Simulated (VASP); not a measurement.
# W9C8F6 in VASP: further runs

The runs below take W9C8F6 through single point, with LDA.

Everything below comes from runs of VASP 6.6.1. Logs are shortened: lines on timing, memory, paths and dates and some standing lists are left out, and cuts for length are marked.

## Step 1: The cell of the first run

The cell holds a slab with vacuum, 23 atoms: a = 5.801 Å, b = 5.801 Å, c = 17.247 Å, α = 90.00°, β = 90.00°, γ = 120.00°.

## Step 2: Single point, LDA

INCAR reads:

```
PREC = Accurate
ENCUT = 520
EDIFF = 1E-6
ISMEAR = -1
SIGMA = 0.15
LREAL = F
LASPH = T
NELM = 120
ALGO = Normal
ISIF = 2
LWAVE = F
LCHARG = T
LELF = T
LVHAR = T
NBANDS = 117
GGA_COMPAT = F
NELMDL = -8
```

KPOINTS reads:

```
regular mesh
0
Gamma
  3 3 1
```

POSCAR reads:

```
W9C8F6
1.0
    5.8006000000      0.0000000000      0.0000000000
   -2.9003000000      5.0234670000      0.0000000000
    0.0000000000      0.0000000000     17.2466500000
W C F
9 8 6
Direct
    0.0000000000      0.0000000000      0.0579822748
   -0.0169826328      0.0188913354      0.2159027985
   -0.0000119541      0.4999933313      0.0579822748
   -0.0157657923      0.5049301608      0.2268150626
    0.5000000000      0.0000000000      0.0579822748
    0.4723287629     -0.0099333787      0.2180829320
    0.5000052854      0.4999933313      0.0579822748
    0.5093261935      0.5257723401      0.2217648065
    0.0479129651      0.8176822899      0.5081044725
    0.3306520141      0.1717339837      0.1349073588
    0.2992690838      0.1675137908      0.2801993431
    0.3318281491      0.6642424445      0.1359626362
    0.3276412113      0.6632471160      0.2842639005
    0.8221116987      0.1464128260      0.1308254067
    0.8127031055      0.1650055629      0.2860033688
    0.8140491062      0.6291670673      0.1312950631
    0.8353614288      0.6996164203      0.2861889120
    0.2578526821      0.9249388918      0.4231952292
    0.2494627617      1.1753038290      0.5392177611
   -0.1854071646      0.9123977524      0.4618172225
   -0.1625045930      0.4654952446      0.4773970597
    0.3285301179      0.7736688626      0.5438795360
   -0.1442506049      0.7502189225      0.6010384625
```

Potentials or basis: VASP PAW LDA potentials, release 64 (W_sv, C, F).

Started as:

```sh
> cat potpaw_LDA.64/W_sv/POTCAR potpaw_LDA.64/C/POTCAR potpaw_LDA.64/F/POTCAR > POTCAR
> mpirun -np 1 vasp_std > vasp.out
```

OUTCAR:

```text
PREC = Accurate
   ENCUT = 520
   EDIFF = 1E-6
   ISMEAR = -1
   LREAL = F
   LASPH = T
   NELM = 120
   ISIF = 2
   NELMDL = -8

 ion  position               nearest neighbor table
   1  0.000  0.000  0.058-  14 2.06  10 2.13  16 2.25   2 2.73   3 2.90   7 2.90   5 2.90   5 2.90
                             7 2.90   3 2.90
   2  0.983  0.019  0.216-  11 1.94  15 2.00  17 2.01  14 2.06  10 2.24  16 2.45   1 2.73   8 2.81
                             4 2.82   6 2.88   6 2.93   4 2.99   8 3.00
   3  1.000  0.500  0.058-  16 2.03  12 2.14  14 2.18   7 2.90   5 2.90   1 2.90   1 2.90   5 2.90
                             7 2.90   4 2.91
   4  0.984  0.505  0.227-  15 1.99  13 1.99  17 2.01  16 2.22  12 2.35  14 2.45   8 2.82   2 2.82
                             6 2.83   3 2.91   6 2.98   8 2.99   2 2.99
   5  0.500  0.000  0.058-  14 2.05  12 2.16  10 2.17   6 2.76   7 2.90   3 2.90   1 2.90   1 2.90
                             7 2.90   3 2.90
   6  0.472  0.990  0.218-  13 2.00  11 2.06  15 2.07  12 2.17  10 2.17  14 2.32   5 2.76   8 2.81
                             4 2.83   2 2.88   2 2.93   4 2.98   8 3.01
   7  0.500  0.500  0.058-  16 2.03  10 2.12  12 2.14   8 2.83   3 2.90   5 2.90   1 2.90   1 2.90
                             5 2.90   3 2.90
   8  0.509  0.526  0.222-  13 1.94  17 1.98  11 2.07  12 2.17  16 2.20  10 2.33   6 2.81   2 2.81
                             4 2.82   7 2.83   4 2.99   2 3.00   6 3.01
   9  0.048  0.818  0.508-  18 1.80  21 1.86  22 1.87  20 1.87  23 1.88  19 1.88
  10  0.331  0.172  0.135-   7 2.12   1 2.13   5 2.17   6 2.17   2 2.24   8 2.33
  11  0.299  0.168  0.280-   2 1.94   6 2.06   8 2.07
  12  0.332  0.664  0.136-   3 2.14   7 2.14   5 2.16   6 2.17   8 2.17   4 2.35
  13  0.328  0.663  0.284-   8 1.94   4 1.99   6 2.00
  14  0.822  0.146  0.131-   5 2.05   1 2.06   2 2.06   3 2.18   6 2.32   4 2.45
  15  0.813  0.165  0.286-   4 1.99   2 2.00   6 2.07
  16  0.814  0.629  0.131-   7 2.03   3 2.03   8 2.20   4 2.22   1 2.25   2 2.45
  17  0.835  0.700  0.286-   8 1.98   4 2.01   2 2.01
  18  0.258  0.925  0.423-   9 1.80
  19  0.249  0.175  0.539-   9 1.88
  20  0.815  0.912  0.462-   9 1.87
  21  0.837  0.465  0.477-   9 1.86
  22  0.329  0.774  0.544-   9 1.87
  23  0.856  0.750  0.601-   9 1.88

  LATTYP: Found a hexagonal cell.
 ALAT       =     5.8006000000
 C/A-ratio  =     2.9732527670

  Lattice vectors:

 A1 = (   5.8006000000,   0.0000000000,   0.0000000000)
 A2 = (  -2.9003000000,   5.0234670000,   0.0000000000)
 A3 = (   0.0000000000,   0.0000000000,  17.2466500000)

Analysis of symmetry for initial positions (statically):
=====================================================================
 Subroutine PRICEL returns:
 Original cell was already a primitive cell.

 Routine SETGRP: Setting up the symmetry group for a
 hexagonal supercell.

 Subroutine GETGRP returns: Found  1 space group operations
 (whereof  1 operations were pure point group operations)
 out of a pool of 24 trial point group operations.

The static configuration has the point symmetry C_1 .

Analysis of symmetry for dynamics (positions and initial velocities):
=====================================================================
 Subroutine PRICEL returns:
 Original cell was already a primitive cell.

 Routine SETGRP: Setting up the symmetry group for a
 hexagonal supercell.

 Subroutine GETGRP returns: Found  1 space group operations
 (whereof  1 operations were pure point group operations)
 out of a pool of 24 trial point group operations.

The dynamic configuration has the point symmetry C_1 .

 Subroutine INISYM returns: Found  1 space group operations
 (whereof  1 operations are pure point group operations),
 and found     1 'primitive' translations

----------------------------------------------------------------------------------------

                                     Primitive cell

  volume of cell :     502.5523

  direct lattice vectors                    reciprocal lattice vectors
     5.800600000  0.000000000  0.000000000     0.172395959  0.099532853  0.000000000
    -2.900300000  5.023467000  0.000000000     0.000000000  0.199065705  0.000000000
     0.000000000  0.000000000 17.246650000     0.000000000  0.000000000  0.057982275

  length of vectors
     5.800600000  5.800600037 17.246650000     0.199065706  0.199065705  0.057982275

  position of ions in fractional coordinates (direct lattice)
     0.000000000  0.000000000  0.057982275
     0.983017367  0.018891335  0.215902798
     0.999988046  0.499993331  0.057982275
     0.984234208  0.504930161  0.226815063
     0.500000000  0.000000000  0.057982275
     0.472328763  0.990066621  0.218082932
[... 15 lines left out ...]
     0.328530118  0.773668863  0.543879536
     0.855749395  0.750218922  0.601038463

  ion indices of the primitive-cell ions
   primitive index   ion index
                 1           1
                 2           2
[... 49 lines left out ...]
 SYSTEM =  unknown system
   PREC   = accura    normal or accurate (medium, high low for compatibility)
   ISTART =      0    job   : 0-new  1-cont  2-samecut
   ICHARG =      2    charge: 1-file 2-atom 10-const
   ISPIN  =      1    spin polarized calculation?
   LNONCOLLINEAR =      F non collinear calculations
   LSORBIT =      F    spin-orbit coupling
   LASPH  =      T    aspherical Exc in radial PAW
   ENCUT  =  520.0 eV  38.22 Ry    6.18 a.u.  10.79 10.79 32.07*2*pi/ulx,y,z
   NELM   =    120;   NELMIN=  2; NELMDL= -8     # of ELM steps
   EDIFF  = 0.1E-05   stopping-criterion for ELM
   LREAL  =      F    real-space projection
   EDIFFG = 0.1E-04   stopping-criterion for IOM
   NSW    =      0    number of steps for IOM
   IBRION =     -1    ionic relax: 0-MD 1-quasi-New 2-CG
   NFREE  =      0    steps in history (QN), initial steepest desc. (CG)
   ISIF   =      2    stress and relaxation
   ISYM   =      2    0-nonsym 1-usesym 2-fastsym
   POTIM  = 0.5000    time-step for ionic-motion
   TEBEG  =    0.0;   TEEND  =   0.0 temperature during run
   PSTRESS=    0.0 pullay stress
   NELECT =     200.0000    total number of electrons
   NUPDOWN=      -1.0000    fix difference up-down
   EMIN   =  10.00;   EMAX   =-10.00  energy-range for DOS
   EFERMI =   0.00;   METHOD = LEGACY
   ISMEAR =    -1;   SIGMA  =   0.15  broadening in eV -4-tet -1-fermi 0-gaus
   EFERMI_NEDOS =   21; number of points for ismear=-14 and -15
   IALGO  =     38    algorithm
   IMIX   =      4    mixing-type and parameters
     AMIX     =   0.40;   BMIX     =  1.00
     AMIX_MAG =   1.60;   BMIX_MAG =  1.00
  volume/ion in A,a.u.               =      21.85       147.45
  Fermi-wavevector in a.u.,A,eV,Ry     =   1.204179  2.275569 19.729092  1.450047
  Thomas-Fermi vector in A             =   2.339912
   LORBIT       =      0    0 simple, 1 ext, 2 COOP (PROOUT), +10 PAW based schemes
   GGA     = CA    functional components
   LHFCALC =     F    Hartree Fock is set to
   AEXX    =    0.0000 exact exchange contribution
   IVDW    =     0    specifies the selected vdW correction
   LEPSILON=     F    determine dielectric tensor
   LRPA    =     F    only Hartree local field effects (RPA)
 non-spin polarized calculation
  energy-cutoff  :      520.00
  volume of cell :      502.55
 maximum number of plane-waves:     13581
 NGX is ok and might be reduce to    48

 number of electron     199.9999985 magnetization

 Free energy of the ion-electron system (eV)
  ---------------------------------------------------
  ext. energy  EPLUGINS =         0.00000000
  ---------------------------------------------------
  free energy    TOTEN  =      -223.04111035 eV

  energy without entropy =     -222.66953848  energy(sigma->0) =     -222.85532442

 E-fermi :   1.0705     XC(G=0):  -7.7667

 val. band max:        1.0192008690   @ k =   0.0000   0.0000   0.0000
 cond. band min:       1.1868513457   @ k =   0.0000   0.0000   0.0000
 fundamental gap:      0.1676504767
 Fermi energy:         1.0705160066

 k-point     1 :       0.0000    0.0000    0.0000
  band No.  band energies     occupation
      1     -76.3045      2.00000
      2     -72.5628      2.00000
      3     -72.4899      2.00000
      4     -72.4799      2.00000
      5     -72.4459      2.00000
      6     -72.4314      2.00000
[... 104 lines left out ...]
    111       3.3041      0.00000
    112       3.4165      0.00000
[... 458 lines left out ...]
    111       2.9109      0.00001
    112       3.1431      0.00000
 [bands above 112 left out]

------------------------ aborting loop because EDIFF is reached ----------------------------------------

  FORCE on cell =-STRESS in cart. coord.  units (eV):
  Direction    XX          YY          ZZ          XY          YZ          ZX
  --------------------------------------------------------------------------------------
  -------------------------------------------------------------------------------------
  Total       -0.5426215     -3.2503431      6.3622872     -0.3436365     -0.1255901      3.4971808
  in kB       -1.7299214    -10.3623575     20.2834877     -1.0955411     -0.4003914     11.1492959
  external PRESSURE =       2.7304030 kB  Pullay stress =       0.0000000 kB

 VOLUME and BASIS-vectors are now :
 -----------------------------------------------------------------------------
  energy-cutoff  :      520.00
  volume of cell :      502.55
      direct lattice vectors                 reciprocal lattice vectors
     5.800600000  0.000000000  0.000000000     0.172395959  0.099532853  0.000000000
    -2.900300000  5.023467000  0.000000000     0.000000000  0.199065705  0.000000000
     0.000000000  0.000000000 17.246650000     0.000000000  0.000000000  0.057982275

 POSITION                                       TOTAL-FORCE (eV/Angst)
 -----------------------------------------------------------------------------------
      0.00000      0.00000      1.00000         0.147594     -0.450879     -0.857981
      5.64730      0.09490      3.72360         1.425078     -1.897107      2.030518
      4.35040      2.51170      1.00000         0.292463     -0.501674      0.427934
      4.24470      2.53650      3.91180         0.281118     -0.369805     -0.893860
      2.90030      0.00000      1.00000        -0.660138     -0.376971     -0.528617
     -0.13170      4.97357      3.76120         1.221805      2.281112      1.751114
[... 15 lines left out ...]
     -0.33820      3.88650      9.38010        -1.019883     -0.441794      0.429384
      2.78800      3.76870     10.36590         0.811014      0.036430     -0.696750
 -----------------------------------------------------------------------------------
    total drift:                               -0.000136     -0.000951      0.003124

  FREE ENERGIE OF THE ION-ELECTRON SYSTEM (eV)
  ---------------------------------------------------
  free  energy   TOTEN  =      -223.0411103539 eV

  energy  without entropy=     -222.6695384793  energy(sigma->0) =     -222.85532442
```

Run time: 20 min. Hardware: 1 thread of Intel Xeon 8259CL, shared host; peak memory 0.58 GiB.

What came out:

| Quantity | Value |
| --- | --- |
| Free energy | -223.0411 eV |
| Largest force | 3.648 eV/Å |
| Band gap on the k mesh | zero (bands 100 and 101 overlap by 0.69 eV) |

Forces in eV/Å, atoms in the order of the input:
```
W    0.148 -0.451 -0.858
W    1.425 -1.897  2.031
W    0.292 -0.502  0.428
W    0.281 -0.370 -0.894
W   -0.660 -0.377 -0.529
W    1.222  2.281  1.751
W   -0.491 -0.443 -0.241
W   -0.328 -3.629 -0.171
W   -0.824  0.800  1.579
C   -0.058 -0.240 -0.805
C    1.454  0.975 -0.099
C   -0.531  0.126 -1.012
C   -1.155  0.748  1.056
C   -1.065  1.452 -0.197
C   -0.829  0.380 -0.589
C   -0.020  2.452  0.365
C    0.329 -0.499 -0.181
F    0.180  0.156 -1.708
F   -0.204 -0.749  0.078
F    0.857 -0.387  0.125
F    0.185  0.578  0.138
F   -1.020 -0.442  0.429
F    0.811  0.036 -0.697
```

Levels at points of the mesh, in eV from the Fermi level:
| k point | band 98 | band 99 | band 100 | band 101 | band 102 | band 103 |
| --- | --- | --- | --- | --- | --- | --- |
| (0.00, 0.00, 0.00) | 0.12 | 0.38 | 0.46 | 0.49 | 0.64 | 0.72 |

Caveat: the k points lie up to 0.42 Å⁻¹ apart, too coarse for converged energies and pressures of a metal; there is no dipole correction, which matters where the two faces differ; spin-orbit coupling is left out, which moves the levels of the heavy elements.

## Step 3: Single point, LDA

INCAR reads:

```
SYSTEM = W9C8F6
  ALGO = Normal
  EDIFF = 1E-6
  ENCUT = 520
  GGA = CA
  ISIF = 2
  ISMEAR = -1
  LASPH = .True.
  LCHARG = .False.
  LREAL = Auto
  LWAVE = .False.
  NBANDS = 117
  NELM = 80
  PREC = Accurate
  SIGMA = 0.15
```

KPOINTS reads:

```
k-points
0
Gamma
  3 3 1
  0 0 0
```

POSCAR reads:

```
W9C8F6
1.0
    5.8006000000      0.0000000000      0.0000000000
   -2.9003000000      5.0234670000      0.0000000000
    0.0000000000      0.0000000000     17.2466500000
W C F
9 8 6
Direct
    0.0000000000      0.0000000000      0.0579822748
    0.0395702238      0.0341795816      0.2116584960
   -0.0000119541      0.4999933313      0.0579822748
   -0.0042628582      0.5196610230      0.2232955386
    0.5000000000      0.0000000000      0.0579822748
    0.5076914140      0.0158655367      0.2133805696
    0.5000052854      0.4999933313      0.0579822748
    0.5054062848      0.5278625300      0.2258525569
    0.0598666728      0.8679662870      0.5024048148
    0.3294032753      0.1909239177      0.1280190646
    0.3414215236      0.2220976071      0.2802399307
    0.3465663966      0.6706523602      0.1291903065
    0.3570958784      0.7174328009      0.2866063844
    0.8380530834      0.1698826727      0.1423464847
    0.8103443273      0.1391867410      0.2930946010
    0.8453043605      0.6843679873      0.1255084321
    0.8691571265      0.7214539281      0.2904216181
    0.2047276705      0.8966118420      0.4060962564
    0.1971400208      1.2275386700      0.4865292680
   -0.2308011548      0.7919231877      0.4529575309
   -0.0323474251      0.5054875448      0.4987403351
    0.3784642391      0.9303932921      0.5385393685
   -0.0373732300      0.9128755101      0.6064945946
```

Potentials or basis: VASP PAW LDA potentials, release 64 (W_sv, C, F).

Started as:

```sh
> cat potpaw_LDA.64/W_sv/POTCAR potpaw_LDA.64/C/POTCAR potpaw_LDA.64/F/POTCAR > POTCAR
> mpirun -np 1 vasp_std > vasp.out
```

It took 16 min on 1 thread of Intel Xeon Platinum 8488C (Sapphire Rapids), shared host; peak memory 0.54 GiB.

Results (log left out):

- Free energy: -220.6022 eV
- Largest force: 7.151 eV/Å
- Band gap on the k mesh: zero (bands 100 and 101 overlap by 0.69 eV)

Forces in eV/Å, atoms in the order of the input:
```
W   -0.561  1.183 -2.659
W   -4.031 -2.681  5.262
W    0.232 -0.253  0.048
W    1.369 -0.014  1.368
W    0.276  0.704 -1.255
W   -0.780  0.818  3.883
W    0.236  1.201 -1.400
W    1.743  3.734 -1.665
W    2.457  0.401  2.910
C    2.126 -1.104 -0.004
C    1.543 -2.966  1.933
C   -1.431  0.284  1.136
C   -0.430 -1.544 -0.745
C   -0.197  1.242 -3.165
C    0.295  1.908 -2.920
C    0.285 -1.323  2.233
C   -0.679 -1.225 -2.236
F    0.518 -0.114 -0.684
F   -0.199  0.193  0.387
F   -4.125 -1.163 -1.649
F   -0.808  1.029  0.465
F    1.578  0.302  0.889
F    0.583 -0.613 -2.134
```

Levels at points of the mesh, in eV from the Fermi level:
| k point | band 97 | band 98 | band 99 | band 100 | band 101 | band 102 | band 103 | band 104 |
| --- | --- | --- | --- | --- | --- | --- | --- | --- |
| (0.00, 0.00, 0.00) | -0.03 | 0.18 | 0.40 | 0.43 | 0.53 | 0.67 | 0.79 | 0.89 |

Caveat: the k points lie up to 0.42 Å⁻¹ apart, too coarse for converged energies and pressures of a metal; the atoms stand as in a frame of molecular dynamics; there is no dipole correction, which matters where the two faces differ; spin-orbit coupling is left out, which moves the levels of the heavy elements.

## Step 4: Single point, LDA

INCAR reads:

```
SYSTEM = W9C8F6
  PREC = Accurate
  ENCUT = 520
  EDIFF = 1E-7
  ISMEAR = -1
  SIGMA = 0.15
  LREAL = Auto
  LASPH = .True.
  NELM = 60
  ALGO = Normal
  ISIF = 2
  LWAVE = .False.
  LCHARG = .False.
  GGA = CA
  NBANDS = 117
```

KPOINTS reads:

```
Automatic mesh
0
Gamma
  3 3 1
  0 0 0
```

POSCAR reads:

```
W9C8F6
1.0
    5.8006000000      0.0000000000      0.0000000000
   -2.9003000000      5.0234670000      0.0000000000
    0.0000000000      0.0000000000     17.2466500000
W C F
9 8 6
Direct
    0.0000000000      0.0000000000      0.0579822748
    0.0128447778      0.0213796567      0.2235042747
   -0.0000119541      0.4999933313      0.0579822748
    0.0033972632      0.5082943712      0.2293025022
    0.5000000000      0.0000000000      0.0579822748
    0.4937381458     -0.0122823540      0.2354602198
    0.5000052854      0.4999933313      0.0579822748
    0.5186169065      0.5254936481      0.2256206278
    0.0642005298      0.8198122930      0.5155551948
    0.3288405639      0.1431481485      0.1388559517
    0.3219303784      0.1115365145      0.2944803773
    0.3202003528      0.6525373811      0.1351740773
    0.3438812012      0.6407327847      0.3055144042
    0.8448578515      0.1871814824      0.1265927006
    0.8727310778      0.2072074924      0.2988638373
    0.8461444575      0.6969091267      0.1404214732
    0.8513379900      0.6891256576      0.2831332462
    0.2566322302      0.9184294433      0.4249346975
    0.1259869563      1.1703271864      0.5084987519
   -0.2880331946      0.6864581772      0.4967863324
   -0.0173461969      0.4897016343      0.4980271531
    0.4147239952      0.9203006609      0.5565486631
    0.0086224593      0.8226788391      0.6247532129
```

Started as:

```sh
> cat potpaw_LDA.64/W_sv/POTCAR potpaw_LDA.64/C/POTCAR potpaw_LDA.64/F/POTCAR > POTCAR
> mpirun -np 1 vasp_std > vasp.out
```

It took 17 min on 1 thread of Intel Xeon Platinum 8488C (Sapphire Rapids), shared host; peak memory 0.55 GiB.

Results (log left out):

```
Free energy            : -220.8439 eV
Largest force          : 6.543 eV/Å
Band gap on the k mesh : zero (bands 100 and 101 overlap by 0.80 eV)
```

Forces on the atoms (eV/Å):
```
W    0.468  0.229  0.551
W   -0.387  0.488  0.646
W   -0.253  1.327  0.546
W    2.068 -0.578 -1.115
W   -0.211 -0.240  1.568
W    3.239  0.496 -2.159
W    0.199  0.011  1.732
W   -1.116 -3.445  0.191
W    1.580  5.162  3.697
C   -0.103  1.710 -0.854
C   -2.468  2.908  0.837
C    0.825  1.098  0.216
C   -0.618  1.202 -2.766
C   -0.153 -1.588  1.790
C   -0.857 -2.067 -1.777
C   -0.364 -1.541 -1.814
C   -0.227  0.038  2.209
F   -0.251 -0.343 -0.372
F    0.179 -1.085  0.144
F   -0.976  0.129 -0.296
F    1.078 -2.938 -0.455
F   -1.673 -0.666 -0.638
F    0.022 -0.307 -1.882
```

Levels at points of the mesh, in eV from the Fermi level:
```
           k point  band 97  band 98  band 99  band 100  band 101  band 102  band 103  band 104
(0.00, 0.00, 0.00)     0.04     0.32     0.47      0.50      0.61      0.75      0.91      1.03
```

Caveat: the k points lie up to 0.42 Å⁻¹ apart, too coarse for converged energies and pressures of a metal; the atoms stand as in a frame of molecular dynamics; there is no dipole correction, which matters where the two faces differ; spin-orbit coupling is left out, which moves the levels of the heavy elements.

## Step 5: Summary

```tsv
cell	gap on the mesh (eV)	largest force (eV/Å)
as given, atomic positions A	none	3.65
as given, atomic positions B	none	7.15
as given, atomic positions C	none	6.54
```

Alike in all rows: task single point; level LDA; potentials or basis VASP PAW LDA potentials, release 64 (W_sv, C, F); no spin polarisation; k mesh 3 × 3 × 1; cutoff (eV) 520; smearing fermi-dirac 0.15 eV.

Caveats: all runs use coarse meshes; there is no dipole correction, which matters where the two faces differ; spin-orbit coupling is left out, which moves the levels of the heavy elements; the atoms stand as in a frame of molecular dynamics (at least some runs).

Total energies depend on the potentials used, so only differences within one code and one set of settings carry meaning.

The gap in the log of VASP goes by the Fermi energy; the results here count the filled bands.